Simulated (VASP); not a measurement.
# ZrB2 (P6/mmm) in VASP: a series of runs

Aim: see how the results for ZrB2 move with the level of theory and the settings. Levels: PBEsol, LDA, PBE. Tasks: single point.

Everything below comes from runs of VASP 6.6.1. Logs are shortened: lines on timing, memory, paths and dates and some standing lists are left out, and cuts for length are marked.

## Step 1: The cell of the first run

The structure is hexagonal, space group P6/mmm (No. 191). Conventional cell: a = 3.171 Å, b = 3.171 Å, c = 3.543 Å, α = 90.00°, β = 90.00°, γ = 120.00°. Within 3.4 Å of Zr (site symmetry 6/mmm) lie 12 B at 2.55 Å and 6 Zr at 3.17 Å. Within 2.4 Å of B (site symmetry -6m2) lie 3 B at 1.83 Å.

## Step 2: Single point, PBEsol

INCAR

```
PREC = Accurate
ENCUT = 520
EDIFF = 1E-6
ISMEAR = 0
SIGMA = 0.05
LREAL = F
LASPH = T
NELM = 80
ALGO = Normal
ISIF = 2
LWAVE = F
LCHARG = T
GGA = PS
LELF = T
LVHAR = T
NBANDS = 16
```

KPOINTS

```
regular mesh
0
Gamma
  12 12 10
```

POSCAR

```
ZrB2
1.0
    3.1709581027      0.0000000000      0.0000000000
   -1.5854790513      2.7461302713      0.0000000000
    0.0000000000      0.0000000000      3.5427929303
Zr B
1 2
Direct
    0.0000000000      0.0000000000      0.0000000000
    0.3333333333      0.6666666667      0.5000000000
    0.6666666667      0.3333333333      0.5000000000
```

Potentials or basis: VASP PAW PBE potentials, release 64 (Zr_sv, B).

Command:

```sh
$ cat potpaw_PBE.64/Zr_sv/POTCAR potpaw_PBE.64/B/POTCAR > POTCAR
$ mpirun -np 1 vasp_std > vasp.out
```

OUTCAR:

```text
PREC = Accurate
   ENCUT = 520
   EDIFF = 1E-6
   ISMEAR = 0
   LREAL = F
   LASPH = T
   NELM = 80
   ISIF = 2
   GGA = PS

 ion  position               nearest neighbor table
   1  0.000  0.000  0.000-   2 2.55   3 2.55   2 2.55   3 2.55   2 2.55   2 2.55   3 2.55   3 2.55
                             3 2.55   3 2.55   2 2.55   2 2.55
   2  0.333  0.667  0.500-   3 1.83   3 1.83   3 1.83   1 2.55   1 2.55   1 2.55   1 2.55   1 2.55
                             1 2.55
   3  0.667  0.333  0.500-   2 1.83   2 1.83   2 1.83   1 2.55   1 2.55   1 2.55   1 2.55   1 2.55
                             1 2.55

  LATTYP: Found a hexagonal cell.
 ALAT       =     3.1709581027
 C/A-ratio  =     1.1172626113

  Lattice vectors:

 A1 = (   3.1709581027,   0.0000000000,   0.0000000000)
 A2 = (  -1.5854790513,   2.7461302713,   0.0000000000)
 A3 = (   0.0000000000,   0.0000000000,   3.5427929303)

Analysis of symmetry for initial positions (statically):
=====================================================================
 Subroutine PRICEL returns:
 Original cell was already a primitive cell.

 Routine SETGRP: Setting up the symmetry group for a
 hexagonal supercell.

 Subroutine GETGRP returns: Found 24 space group operations
 (whereof 24 operations were pure point group operations)
 out of a pool of 24 trial point group operations.

The static configuration has the point symmetry D_6h.

Analysis of symmetry for dynamics (positions and initial velocities):
=====================================================================
 Subroutine PRICEL returns:
 Original cell was already a primitive cell.

 Routine SETGRP: Setting up the symmetry group for a
 hexagonal supercell.

 Subroutine GETGRP returns: Found 24 space group operations
 (whereof 24 operations were pure point group operations)
 out of a pool of 24 trial point group operations.

The dynamic configuration has the point symmetry D_6h.

 Subroutine INISYM returns: Found 24 space group operations
 (whereof 24 operations are pure point group operations),
 and found     1 'primitive' translations

----------------------------------------------------------------------------------------

                                     Primitive cell

  volume of cell :      30.8502

  direct lattice vectors                    reciprocal lattice vectors
     3.170958103  0.000000000  0.000000000     0.315362098  0.182074392  0.000000000
    -1.585479051  2.746130271  0.000000000     0.000000000  0.364148784  0.000000000
     0.000000000  0.000000000  3.542792930     0.000000000  0.000000000  0.282263180

  length of vectors
     3.170958103  3.170958103  3.542792930     0.364148784  0.364148784  0.282263180

  position of ions in fractional coordinates (direct lattice)
     0.000000000  0.000000000  0.000000000
     0.333333333  0.666666667  0.500000000
     0.666666667  0.333333333  0.500000000

  ion indices of the primitive-cell ions
   primitive index   ion index
                 1           1
                 2           2
                 3           3

----------------------------------------------------------------------------------------

 KPOINTS: regular mesh

Automatic generation of k-mesh.
 Grid dimensions read from file:
 generate k-points for:   12   12   10

 Generating k-lattice:

  Cartesian coordinates                     Fractional coordinates (reciprocal lattice)
     0.026280175  0.015172866  0.000000000     0.083333333 -0.000000000  0.000000000
     0.000000000  0.030345732  0.000000000     0.000000000  0.083333333  0.000000000
     0.000000000  0.000000000  0.028226318     0.000000000  0.000000000  0.100000000

  Length of vectors
     0.030345732  0.030345732  0.028226318

  Shift w.r.t. Gamma in fractional coordinates (k-lattice)
     0.000000000  0.000000000  0.000000000

 Subroutine IBZKPT returns following result:
 ===========================================

 Found    114 irreducible k-points:

 Following reciprocal coordinates:
            Coordinates               Weight
  0.000000  0.000000  0.000000      1.000000
  0.083333  0.000000  0.000000      6.000000
  0.166667 -0.000000  0.000000      6.000000
  0.250000  0.000000  0.000000      6.000000
  0.333333  0.000000  0.000000      6.000000
  0.416667 -0.000000  0.000000      6.000000
[... 16 lines left out ...]
  0.250000  0.000000  0.100000     12.000000
  0.333333  0.000000  0.100000     12.000000
 [... further k-points ...]
   k-points           NKPTS =    114   k-points in BZ     NKDIM =    114   number of bands    NBANDS=     16
   number of dos      NEDOS =    301   number of ions     NIONS =      3
   total plane-waves  NPLWV =  16128
   dimension x,y,z NGX =    24 NGY =   24 NGZ =   28
   dimension x,y,z NGXF=    48 NGYF=   48 NGZF=   56
   ions per type =               1   2
   NGX,Y,Z   is equivalent  to a cutoff of  12.58, 12.58, 13.14 a.u.
   NGXF,Y,Z  is equivalent  to a cutoff of  25.17, 25.17, 26.28 a.u.
 SYSTEM =  unknown system
   PREC   = accura    normal or accurate (medium, high low for compatibility)
   ISTART =      0    job   : 0-new  1-cont  2-samecut
   ICHARG =      2    charge: 1-file 2-atom 10-const
   ISPIN  =      1    spin polarized calculation?
   LNONCOLLINEAR =      F non collinear calculations
   LSORBIT =      F    spin-orbit coupling
   LASPH  =      T    aspherical Exc in radial PAW
   ENCUT  =  520.0 eV  38.22 Ry    6.18 a.u.   5.90  5.90  6.59*2*pi/ulx,y,z
   NELM   =     80;   NELMIN=  2; NELMDL= -5     # of ELM steps
   EDIFF  = 0.1E-05   stopping-criterion for ELM
   LREAL  =      F    real-space projection
   EDIFFG = 0.1E-04   stopping-criterion for IOM
   NSW    =      0    number of steps for IOM
   IBRION =     -1    ionic relax: 0-MD 1-quasi-New 2-CG
   NFREE  =      0    steps in history (QN), initial steepest desc. (CG)
   ISIF   =      2    stress and relaxation
   ISYM   =      2    0-nonsym 1-usesym 2-fastsym
   POTIM  = 0.5000    time-step for ionic-motion
   TEBEG  =    0.0;   TEEND  =   0.0 temperature during run
   PSTRESS=    0.0 pullay stress
   NELECT =      18.0000    total number of electrons
   NUPDOWN=      -1.0000    fix difference up-down
   EMIN   =  10.00;   EMAX   =-10.00  energy-range for DOS
   EFERMI =   0.00;   METHOD = LEGACY
   ISMEAR =     0;   SIGMA  =   0.05  broadening in eV -4-tet -1-fermi 0-gaus
   EFERMI_NEDOS =   21; number of points for ismear=-14 and -15
   IALGO  =     38    algorithm
   IMIX   =      4    mixing-type and parameters
     AMIX     =   0.40;   BMIX     =  1.00
     AMIX_MAG =   1.60;   BMIX_MAG =  1.00
  volume/ion in A,a.u.               =      10.28        69.40
  Fermi-wavevector in a.u.,A,eV,Ry     =   1.367980  2.585108 25.461538  1.871370
  Thomas-Fermi vector in A             =   2.493985
   LORBIT       =      0    0 simple, 1 ext, 2 COOP (PROOUT), +10 PAW based schemes
   GGA     = PS    functional components
   LHFCALC =     F    Hartree Fock is set to
   AEXX    =    0.0000 exact exchange contribution
   IVDW    =     0    specifies the selected vdW correction
   LEPSILON=     F    determine dielectric tensor
   LRPA    =     F    only Hartree local field effects (RPA)
 non-spin polarized calculation
 Gauss-broadening in eV      SIGMA  =   0.05
  energy-cutoff  :      520.00
  volume of cell :       30.85
 maximum number of plane-waves:       852
 NGX is ok and might be reduce to    24
   NGX = 11   NGY = 11   NGZ = 13

 number of electron      18.0000000 magnetization

 Free energy of the ion-electron system (eV)
  ---------------------------------------------------
  ext. energy  EPLUGINS =         0.00000000
  ---------------------------------------------------
  free energy    TOTEN  =       -26.39519175 eV

  energy without entropy =      -26.39459263  energy(sigma->0) =      -26.39489219

 E-fermi :  10.4796     XC(G=0): -12.5218

 val. band max:       10.4554924786   @ k =   0.0833   0.0000   0.3000
 cond. band min:      10.4850711066   @ k =   0.0833   0.0833   0.3000
 fundamental gap:      0.0295786280
 Fermi energy:        10.4796327239

 k-point     1 :       0.0000    0.0000    0.0000
  band No.  band energies     occupation
      1     -38.1309      2.00000
      2     -16.3552      2.00000
      3     -15.7925      2.00000
      4     -15.7925      2.00000
      5      -2.2944      2.00000
      6       7.7685      2.00000
[... 8 lines left out ...]
     15      15.5369      0.00000
     16      15.5369      0.00000

 k-point     2 :       0.0833    0.0000    0.0000
  band No.  band energies     occupation
      1     -38.1231      2.00000
      2     -16.3437      2.00000
      3     -15.8606      2.00000
      4     -15.8072      2.00000
      5      -2.1553      2.00000
      6       7.3855      2.00000
[... 8 lines left out ...]
     15      16.0698      0.00000
     16      16.4386      0.00000

 k-point     3 :       0.1667   -0.0000    0.0000
  band No.  band energies     occupation
      1     -38.1019      2.00000
      2     -16.3119      2.00000
      3     -16.0428      2.00000
      4     -15.8473      2.00000
      5      -1.7541      2.00000
      6       6.4238      2.00000
[... 8 lines left out ...]
     15      17.1797      0.00000
     16      17.3387      0.00000

 k-point     4 :       0.2500    0.0000    0.0000
  band No.  band energies     occupation
      1     -38.0726      2.00000
      2     -16.2829      2.00000
      3     -16.2681      2.00000
      4     -15.9015      2.00000
      5      -1.1297      2.00000
      6       5.2562      2.00000
[... 8 lines left out ...]
     15      17.5285      0.00000
     16      19.1883      0.00000
[... 324 lines left out ...]
 k-point    22 :       0.1667   -0.0000    0.1000
  band No.  band energies     occupation
      1     -38.1001      2.00000
      2     -16.3462      2.00000
      3     -16.0390      2.00000
      4     -15.8446      2.00000
      5      -1.6261      2.00000
      6       6.4096      2.00000
[... 8 lines left out ...]
     15      17.2195      0.00000
     16      17.8384      0.00000

 k-point    23 :       0.2500    0.0000    0.1000
  band No.  band energies     occupation
      1     -38.0709      2.00000
      2     -16.3044      2.00000
      3     -16.2744      2.00000
      4     -15.8985      2.00000
      5      -1.0259      2.00000
      6       5.2070      2.00000
[... 8 lines left out ...]
     15      17.6342      0.00000
     16      19.2814      0.00000

 k-point    24 :       0.3333    0.0000    0.1000
  band No.  band energies     occupation
      1     -38.0415      2.00000
      2     -16.5091      2.00000
      3     -16.2540      2.00000
      4     -15.9516      2.00000
      5      -0.2544      2.00000
      6       3.9778      2.00000
[... 8 lines left out ...]
     15      18.1322      0.00000
     16      20.8537      0.00000

 [... further k-points ...]

------------------------ aborting loop because EDIFF is reached ----------------------------------------

  FORCE on cell =-STRESS in cart. coord.  units (eV):
  Direction    XX          YY          ZZ          XY          YZ          ZX
  --------------------------------------------------------------------------------------
  -------------------------------------------------------------------------------------
  Total       -0.8018512     -0.8018512     -1.0194859     -0.0000000      0.0000000     -0.0000000
  in kB      -41.6434766    -41.6434766    -52.9461528     -0.0000000      0.0000000     -0.0000000
  external PRESSURE =     -45.4110353 kB  Pullay stress =       0.0000000 kB

 VOLUME and BASIS-vectors are now :
 -----------------------------------------------------------------------------
  energy-cutoff  :      520.00
  volume of cell :       30.85
      direct lattice vectors                 reciprocal lattice vectors
     3.170958103  0.000000000  0.000000000     0.315362098  0.182074392  0.000000000
    -1.585479051  2.746130271  0.000000000     0.000000000  0.364148784  0.000000000
     0.000000000  0.000000000  3.542792930     0.000000000  0.000000000  0.282263180

 POSITION                                       TOTAL-FORCE (eV/Angst)
 -----------------------------------------------------------------------------------
      0.00000      0.00000      0.00000         0.000000      0.000000      0.000000
     -0.00000      1.83075      1.77140        -0.000000      0.000000      0.000000
      1.58548      0.91538      1.77140         0.000000     -0.000000      0.000000
 -----------------------------------------------------------------------------------
    total drift:                               -0.000000      0.000000     -0.000000

  FREE ENERGIE OF THE ION-ELECTRON SYSTEM (eV)
  ---------------------------------------------------
  free  energy   TOTEN  =       -26.3951917469 eV

  energy  without entropy=      -26.3945926347  energy(sigma->0) =      -26.39489219
```

Wall time 16 s (1 thread of Intel Xeon 6975P-C (Granite Rapids), shared host); peak memory 0.18 GiB.

What came out:

* Free energy: -26.3952 eV
* Pressure: -4.5 GPa
* Band gap on the k mesh: zero (band 9 reaches 10.93 eV, above the bottom of band 10 at 9.84 eV)

Levels at points of the mesh, in eV from the Fermi level:
| k point | band 7 | band 8 | band 9 | band 10 | band 11 | band 12 |
| --- | --- | --- | --- | --- | --- | --- |
| (0.00, 0.00, 0.00) | -2.69 | -2.69 | -2.43 | 3.29 | 3.29 | 4.07 |
| (0.50, 0.00, 0.00) | -3.99 | -3.12 | -2.79 | 2.15 | 2.19 | 4.85 |
| (0.00, 0.00, 0.50) | -1.01 | -1.01 | 0.24 | 0.24 | 0.67 | 0.67 |
| (0.50, 0.00, 0.50) | -4.67 | -4.22 | -2.08 | 3.60 | 3.99 | 5.22 |

Caveat: the PAW data sets were made with another functional, which shifts forces and pressure a little.

(Part 1 of 4 ends here.)
